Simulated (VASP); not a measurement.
# GaN in VASP: a series of runs

The runs below take GaN through single point, with PBE+D3(BJ).

Everything below comes from runs of VASP 6.6.1. Logs are shortened: lines on timing, memory, paths and dates and some standing lists are left out, and cuts for length are marked.

## Step 1: The cell of the first run

The cell holds a slab with vacuum, 4 atoms: a = 3.207 Å, b = 3.207 Å, c = 17.500 Å, α = 90.00°, β = 90.00°, γ = 120.00°.

## Step 2: Single point, PBE+D3(BJ) (layers slid over each other)

INCAR reads:

```
  ALGO = Normal
  DIPOL = 0.5 0.5 0.374
  EDIFF = 1E-6
  ENCUT = 520
  GGA = PE
  GGA_COMPAT = F
  IDIPOL = 3
  ISIF = 2
  ISMEAR = 0
  IVDW = 12
  LASPH = T
  LCHARG = F
  LDIPOL = T
  LREAL = F
  LWAVE = F
  NBANDS = 26
  NELM = 120
  NELMDL = -8
  PREC = Accurate
  SIGMA = 0.05
```

KPOINTS reads:

```
k-points
0
Gamma
  9 9 1
```

POSCAR reads:

```
GaN
1.0
    3.2065727982      0.0000000000      0.0000000000
   -1.6032863991      2.7769735023      0.0000000000
    0.0000000000      0.0000000000     17.5000000000
Ga N
2 2
Direct
    0.3333333333      0.6666666667      0.2571428571
    0.3333333333      1.0000000000      0.4914285714
    0.6666666667      0.3333333333      0.2571428571
    0.0000000000      1.3333333333      0.4914285714
```

Potentials or basis: VASP PAW PBE potentials, release 64 (Ga_d, N).

The run is started by

```sh
> cat potpaw_PBE.64/Ga_d/POTCAR potpaw_PBE.64/N/POTCAR > POTCAR
> mpirun -np 1 vasp_std > vasp.out
```

OUTCAR:

```text
EDIFF = 1E-6
   ENCUT = 520
   GGA = PE
   ISIF = 2
   ISMEAR = 0
   IVDW = 12
   LASPH = T
   LREAL = F
   NELM = 120
   NELMDL = -8
   PREC = Accurate
 IVDW          = 12

 ion  position               nearest neighbor table
   1  0.333  0.667  0.257-   3 1.85   3 1.85   3 1.85
   2  0.333  0.000  0.491-   4 1.85   4 1.85   4 1.85
   3  0.667  0.333  0.257-   1 1.85   1 1.85   1 1.85
   4  0.000  0.333  0.491-   2 1.85   2 1.85   2 1.85

  LATTYP: Found a hexagonal cell.
 ALAT       =     3.2065727982
 C/A-ratio  =     5.4575402155

  Lattice vectors:

 A1 = (   3.2065727982,   0.0000000000,   0.0000000000)
 A2 = (  -1.6032863991,   2.7769735023,   0.0000000000)
 A3 = (   0.0000000000,   0.0000000000,  17.5000000000)

Analysis of symmetry for initial positions (statically):
=====================================================================
 Subroutine PRICEL returns:
 Original cell was already a primitive cell.

 Routine SETGRP: Setting up the symmetry group for a
 hexagonal supercell.

 Subroutine GETGRP returns: Found  2 space group operations
 (whereof  1 operations were pure point group operations)
 out of a pool of 24 trial point group operations.

The static configuration has the point symmetry C_1 .
 The point group associated with its full space group is S_2 .

Analysis of symmetry for dynamics (positions and initial velocities):
=====================================================================
 Subroutine PRICEL returns:
 Original cell was already a primitive cell.

 Routine SETGRP: Setting up the symmetry group for a
 hexagonal supercell.

 Subroutine GETGRP returns: Found  2 space group operations
 (whereof  1 operations were pure point group operations)
 out of a pool of 24 trial point group operations.

The dynamic configuration has the point symmetry C_1 .
 The point group associated with its full space group is S_2 .

 Subroutine INISYM returns: Found  2 space group operations
 (whereof  1 operations are pure point group operations),
 and found     1 'primitive' translations

----------------------------------------------------------------------------------------

                                     Primitive cell

  volume of cell :     155.8299

  direct lattice vectors                    reciprocal lattice vectors
     3.206572798  0.000000000  0.000000000     0.311859441  0.180052132  0.000000000
    -1.603286399  2.776973502  0.000000000     0.000000000  0.360104264  0.000000000
     0.000000000  0.000000000 17.500000000     0.000000000  0.000000000  0.057142857

  length of vectors
[... 96 lines left out ...]
   PSTRESS=    0.0 pullay stress
   NELECT =      36.0000    total number of electrons
   NUPDOWN=      -1.0000    fix difference up-down
   EMIN   =  10.00;   EMAX   =-10.00  energy-range for DOS
   EFERMI =   0.00;   METHOD = LEGACY
   ISMEAR =     0;   SIGMA  =   0.05  broadening in eV -4-tet -1-fermi 0-gaus
   EFERMI_NEDOS =   21; number of points for ismear=-14 and -15
   IALGO  =     38    algorithm
   IMIX   =      4    mixing-type and parameters
     AMIX     =   0.40;   BMIX     =  1.00
     AMIX_MAG =   1.60;   BMIX_MAG =  1.00
  volume/ion in A,a.u.               =      38.96       262.90
  Fermi-wavevector in a.u.,A,eV,Ry     =   1.004520  1.898268 13.729108  1.009061
  Thomas-Fermi vector in A             =   2.137141
   LORBIT       =      0    0 simple, 1 ext, 2 COOP (PROOUT), +10 PAW based schemes
   GGA     = PE    functional components
   LHFCALC =     F    Hartree Fock is set to
   AEXX    =    0.0000 exact exchange contribution
   IVDW    =    12    specifies the selected vdW correction
   LEPSILON=     F    determine dielectric tensor
   LRPA    =     F    only Hartree local field effects (RPA)
 non-spin polarized calculation
 Gauss-broadening in eV      SIGMA  =   0.05
  energy-cutoff  :      520.00
  volume of cell :      155.83
 maximum number of plane-waves:      4254
   NGX = 11   NGY = 11   NGZ = 65

 dipolmoment           0.000000      0.000000      0.000055 electrons x Angstroem

 number of electron      35.9999985 magnetization

 dipolmoment           0.000000      0.000000     -0.000006 electrons x Angstroem

 Free energy of the ion-electron system (eV)
  ---------------------------------------------------
  ext. energy  EPLUGINS =         0.00000000
  ---------------------------------------------------
  free energy    TOTEN  =       -22.91831859 eV

  energy without entropy =      -22.91831859  energy(sigma->0) =      -22.91831859

 E-fermi :  -1.9526     XC(G=0):  -4.5571

 val. band max:       -2.2353757507   @ k =   0.3333   0.3333   0.0000
 cond. band min:      -0.4132199945   @ k =   0.0000   0.0000   0.0000
 fundamental gap:      1.8221557562
 Fermi energy:        -1.9526462144

 k-point     1 :       0.0000    0.0000    0.0000
  band No.  band energies     occupation
      1     -17.5870      2.00000
      2     -17.5711      2.00000
      3     -15.6523      2.00000
      4     -15.6523      2.00000
      5     -15.6521      2.00000
      6     -15.6521      2.00000
[... 685 lines left out ...]
     25       6.3798      0.00000
     26       7.1976      0.00000

 [... further k-points ...]

------------------------ aborting loop because EDIFF is reached ----------------------------------------

 vacuum level on the upper side and lower side of the slab       (xc-potential included)        -0.184        -0.188

 Edisp (eV)   -0.47281

 E8    (eV) :    -0.1958

  FORCE on cell =-STRESS in cart. coord.  units (eV):
  Direction    XX          YY          ZZ          XY          YZ          ZX
  --------------------------------------------------------------------------------------
  -------------------------------------------------------------------------------------
  Total      -0.16050    -0.23239    -0.34669    -0.01977     0.06987     0.07139
  in kB      -1.65023    -2.38929    -3.56450    -0.20326     0.71836     0.73396
  external pressure =       -2.53 kB  Pullay stress =        0.00 kB

 VOLUME and BASIS-vectors are now :
 -----------------------------------------------------------------------------
  energy-cutoff  :      520.00
  volume of cell :      155.83
      direct lattice vectors                 reciprocal lattice vectors
     3.206572798  0.000000000  0.000000000     0.311859441  0.180052132  0.000000000
    -1.603286399  2.776973502  0.000000000     0.000000000  0.360104264  0.000000000
     0.000000000  0.000000000 17.500000000     0.000000000  0.000000000  0.057142857

 POSITION                                       TOTAL-FORCE (eV/Angst)
 -----------------------------------------------------------------------------------
     -0.00000      1.85132      4.50000         0.002406     -0.011981      0.074234
      1.06886      0.00000      8.60000        -0.002406      0.011981     -0.074234
      1.60329      0.92566      4.50000        -0.019933     -0.005004      0.003087
     -0.53443      0.92566      8.60000         0.019933      0.005004     -0.003087
 -----------------------------------------------------------------------------------
    total drift:                               -0.000000     -0.000000     -0.000235

  FREE ENERGIE OF THE ION-ELECTRON SYSTEM (eV)
  ---------------------------------------------------
  free  energy   TOTEN  =       -23.3911306916 eV

  energy  without entropy=      -23.3911306916  energy(sigma->0) =      -23.39113069

 vacuum level on the upper side and lower side of the slab         2.884         2.881
```

It took 6.4 min on 1 thread of Intel Xeon 8259CL, shared host; peak memory 0.35 GiB.

What came out:

```yaml
Free_energy: -23.3911 eV
Largest_force: 0.075 eV/Å
Band_gap_on_the_k_mesh: 1.82 eV (least direct gap 2.18 eV)
Dispersion_energy_per_atom: -0.118 eV
```

Forces in eV/Å, atoms in the order of the input:
```
Ga   0.002 -0.012  0.074
Ga  -0.002  0.012 -0.074
N   -0.020 -0.005  0.003
N    0.020  0.005 -0.003
```

Caveat: the cell differs from its parent crystal (layers slid over each other).

## Step 3: Single point, PBE+D3(BJ) (layers slid over each other)

INCAR reads:

```
PREC     = Accurate       # precision mode
ENCUT    = 520            # plane-wave cutoff, eV
EDIFF    = 1E-6           # SCF threshold, eV
ISMEAR   = 0              # smearing method
SIGMA    = 0.05           # smearing width, eV
LREAL    = F              # projectors in reciprocal space
LASPH    = T              # aspherical terms in the spheres
NELM     = 120            # most SCF steps
ALGO     = Normal         # electronic algorithm
ISIF     = 2              # what is computed and relaxed
LWAVE    = F              # write WAVECAR
LCHARG   = F              # write CHGCAR
LDIPOL   = T            
IDIPOL   = 3            
DIPOL    = 0.5 0.5 0.374
GGA      = PE             # functional
IVDW     = 12             # dispersion correction
NBANDS   = 26             # bands
GGA_COMPAT= F            
NELMDL   = -8
```

KPOINTS reads:

```
regular mesh
0
Gamma
  9 9 1
```

POSCAR reads:

```
GaN
1.0
    3.2065727982      0.0000000000      0.0000000000
   -1.6032863991      2.7769735023      0.0000000000
    0.0000000000      0.0000000000     17.5000000000
Ga N
2 2
Direct
    0.3333333333      0.6666666667      0.2571428571
    0.3333333333      0.8333333333      0.4914285714
    0.6666666667      0.3333333333      0.2571428571
    0.0000000000      1.1666666667      0.4914285714
```

Potentials or basis: VASP PAW PBE potentials, release 64 (Ga_d, N).

The run is started by

```sh
> cat potpaw_PBE.64/Ga_d/POTCAR potpaw_PBE.64/N/POTCAR > POTCAR
> mpirun -np 1 vasp_std > vasp.out
```

It took 6.9 min on 1 thread of Intel Xeon 8259CL, shared host; peak memory 0.35 GiB.

Results (log left out):

```
Free energy                : -23.3876 eV
Largest force              : 0.070 eV/Å
Band gap on the k mesh     : 1.84 eV (least direct gap 2.17 eV)
Dispersion energy per atom : -0.118 eV
```

Forces in eV/Å, atoms in the order of the input:
```
Ga   0.005 -0.011  0.069
Ga  -0.005  0.011 -0.069
N   -0.009  0.002  0.002
N    0.009 -0.002 -0.002
```

Levels at points of the mesh, in eV from the valence-band top:
```tsv
k point	band 14	band 15	band 16	band 17	band 18	band 19	band 20	band 21	band 22	band 23
(0.00, 0.00, 0.00)	-2.31	-0.33	-0.33	-0.33	-0.33	1.84	2.67	4.78	5.16	5.96
```

Caveat: the cell differs from its parent crystal (layers slid over each other).

## Step 4: Single point, PBE+D3(BJ) (layers slid over each other)

INCAR reads:

```
ALGO = Normal
DIPOL = 0.5 0.5 0.374
EDIFF = 1E-6
ENCUT = 520
GGA = PE
GGA_COMPAT = False
IDIPOL = 3
ISIF = 2
ISMEAR = 0
IVDW = 12
LASPH = True
LCHARG = False
LDIPOL = True
LREAL = False
LWAVE = False
NBANDS = 26
NELM = 120
NELMDL = -8
PREC = Accurate
SIGMA = 0.05
```

KPOINTS reads:

```
k-points
0
Gamma
  9 9 1
```

POSCAR reads:

```
GaN
1.0
    3.2065727982      0.0000000000      0.0000000000
   -1.6032863991      2.7769735023      0.0000000000
    0.0000000000      0.0000000000     17.5000000000
Ga N
2 2
Direct
    0.3333333333      0.6666666667      0.2571428571
    0.5000000000      1.3333333333      0.4914285714
    0.6666666667      0.3333333333      0.2571428571
    0.1666666667      1.6666666667      0.4914285714
```

Potentials or basis: VASP PAW PBE potentials, release 64 (Ga_d, N).

The run is started by

```sh
> cat potpaw_PBE.64/Ga_d/POTCAR potpaw_PBE.64/N/POTCAR > POTCAR
> mpirun -np 1 vasp_std > vasp.out
```

OUTCAR:

```text
EDIFF = 1E-6
   ENCUT = 520
   GGA = PE
   ISIF = 2
   ISMEAR = 0
   IVDW = 12
   LASPH = True
   LREAL = False
   NELM = 120
   NELMDL = -8
   PREC = Accurate
 IVDW          = 12

 ion  position               nearest neighbor table
   1  0.333  0.667  0.257-   3 1.85   3 1.85   3 1.85
   2  0.500  0.333  0.491-   4 1.85   4 1.85   4 1.85
   3  0.667  0.333  0.257-   1 1.85   1 1.85   1 1.85
   4  0.167  0.667  0.491-   2 1.85   2 1.85   2 1.85

  LATTYP: Found a hexagonal cell.
 ALAT       =     3.2065727982
 C/A-ratio  =     5.4575402155

  Lattice vectors:

 A1 = (   3.2065727982,   0.0000000000,   0.0000000000)
 A2 = (  -1.6032863991,   2.7769735023,   0.0000000000)
 A3 = (   0.0000000000,   0.0000000000,  17.5000000000)

Analysis of symmetry for initial positions (statically):
=====================================================================
 Subroutine PRICEL returns:
 Original cell was already a primitive cell.

 Routine SETGRP: Setting up the symmetry group for a
 hexagonal supercell.

 Subroutine GETGRP returns: Found  2 space group operations
 (whereof  1 operations were pure point group operations)
 out of a pool of 24 trial point group operations.

The static configuration has the point symmetry C_1 .
 The point group associated with its full space group is S_2 .

Analysis of symmetry for dynamics (positions and initial velocities):
=====================================================================
 Subroutine PRICEL returns:
 Original cell was already a primitive cell.

 Routine SETGRP: Setting up the symmetry group for a
 hexagonal supercell.

 Subroutine GETGRP returns: Found  2 space group operations
 (whereof  1 operations were pure point group operations)
 out of a pool of 24 trial point group operations.

The dynamic configuration has the point symmetry C_1 .
 The point group associated with its full space group is S_2 .

 Subroutine INISYM returns: Found  2 space group operations
 (whereof  1 operations are pure point group operations),
 and found     1 'primitive' translations
[... 125 lines left out ...]
   LHFCALC =     F    Hartree Fock is set to
   AEXX    =    0.0000 exact exchange contribution
   IVDW    =    12    specifies the selected vdW correction
   LEPSILON=     F    determine dielectric tensor
   LRPA    =     F    only Hartree local field effects (RPA)
 non-spin polarized calculation
 Gauss-broadening in eV      SIGMA  =   0.05
  energy-cutoff  :      520.00
  volume of cell :      155.83
 maximum number of plane-waves:      4254
   NGX = 11   NGY = 11   NGZ = 65

 dipolmoment           0.000000      0.000000      0.000056 electrons x Angstroem

 number of electron      35.9999985 magnetization

 dipolmoment           0.000000      0.000000     -0.000005 electrons x Angstroem

 Free energy of the ion-electron system (eV)
  ---------------------------------------------------
  ext. energy  EPLUGINS =         0.00000000
  ---------------------------------------------------
  free energy    TOTEN  =       -22.93221122 eV

  energy without entropy =      -22.93221122  energy(sigma->0) =      -22.93221122

 E-fermi :  -1.9750     XC(G=0):  -4.5546

 val. band max:       -2.2707751404   @ k =   0.3333   0.3333   0.0000
 cond. band min:      -0.3956890761   @ k =   0.0000   0.0000   0.0000
 fundamental gap:      1.8750860643
 Fermi energy:        -1.9750047330

 k-point     1 :       0.0000    0.0000    0.0000
  band No.  band energies     occupation
      1     -17.5850      2.00000
      2     -17.5695      2.00000
      3     -15.6489      2.00000
      4     -15.6488      2.00000
      5     -15.6487      2.00000
      6     -15.6486      2.00000
[... 685 lines left out ...]
     25       6.2930      0.00000
     26       7.1451      0.00000

 [... further k-points ...]

------------------------ aborting loop because EDIFF is reached ----------------------------------------

 vacuum level on the upper side and lower side of the slab       (xc-potential included)        -0.173        -0.177

 Edisp (eV)   -0.47275

 E8    (eV) :    -0.1957

  FORCE on cell =-STRESS in cart. coord.  units (eV):
  Direction    XX          YY          ZZ          XY          YZ          ZX
  --------------------------------------------------------------------------------------
  -------------------------------------------------------------------------------------
  Total      -0.16284    -0.13939    -0.47660     0.02098     0.00878     0.09615
  in kB      -1.67421    -1.43319    -4.90024     0.21570     0.09025     0.98860
  external pressure =       -2.67 kB  Pullay stress =        0.00 kB

 VOLUME and BASIS-vectors are now :
 -----------------------------------------------------------------------------
  energy-cutoff  :      520.00
  volume of cell :      155.83
      direct lattice vectors                 reciprocal lattice vectors
     3.206572798  0.000000000  0.000000000     0.311859441  0.180052132  0.000000000
    -1.603286399  2.776973502  0.000000000     0.000000000  0.360104264  0.000000000
     0.000000000  0.000000000 17.500000000     0.000000000  0.000000000  0.057142857

 POSITION                                       TOTAL-FORCE (eV/Angst)
 -----------------------------------------------------------------------------------
     -0.00000      1.85132      4.50000        -0.009171      0.002692      0.094692
      1.06886      0.92566      8.60000         0.009171     -0.002692     -0.094692
      1.60329      0.92566      4.50000        -0.014295     -0.004866      0.013983
     -0.53443      1.85132      8.60000         0.014295      0.004866     -0.013983
 -----------------------------------------------------------------------------------
    total drift:                               -0.000000      0.000000     -0.000209

  FREE ENERGIE OF THE ION-ELECTRON SYSTEM (eV)
  ---------------------------------------------------
  free  energy   TOTEN  =       -23.4049627403 eV

  energy  without entropy=      -23.4049627403  energy(sigma->0) =      -23.40496274

 vacuum level on the upper side and lower side of the slab         2.881         2.880
```

stdout:

```text
POSCAR found type information on POSCAR GaN
 POSCAR found :  2 types and       4 ions
 scaLAPACK will be used
 LDA part: xc-table for (Slater+PW92), standard interpolation
 POSCAR, INCAR and KPOINTS ok, starting setup
 FFT: planning ... GRIDC
 FFT: planning ... GRID_SOFT
 FFT: planning ... GRID
 WAVECAR not read
 entering main loop
```

Wall time 6.3 min (1 thread of Intel Xeon 8259CL, shared host); peak memory 0.35 GiB.

Results:

```yaml
Free_energy: -23.4050 eV
Largest_force: 0.095 eV/Å
Band_gap_on_the_k_mesh: 1.88 eV (least direct gap 2.19 eV)
Dispersion_energy_per_atom: -0.118 eV
```

Forces in eV/Å, atoms in the order of the input:
```
Ga  -0.009  0.003  0.095
Ga   0.009 -0.003 -0.095
N   -0.014 -0.005  0.014
N    0.014  0.005 -0.014
```

Caveat: the cell differs from its parent crystal (layers slid over each other).

## Step 5: Summary

```csv
cell,gap on the mesh (eV),largest force (eV/Å)
"as given, atomic positions A",1.82,0.08
"as given, atomic positions B",1.84,0.07
"as given, atomic positions C",1.88,0.10
```

Alike in all rows: task single point; level PBE+D3(BJ); potentials or basis VASP PAW PBE potentials, release 64 (Ga_d, N); no spin polarisation; k mesh 9 × 9 × 1; cutoff (eV) 520; smearing gaussian 0.05 eV.

Total energies depend on the potentials used, so only differences within one code and one set of settings carry meaning.
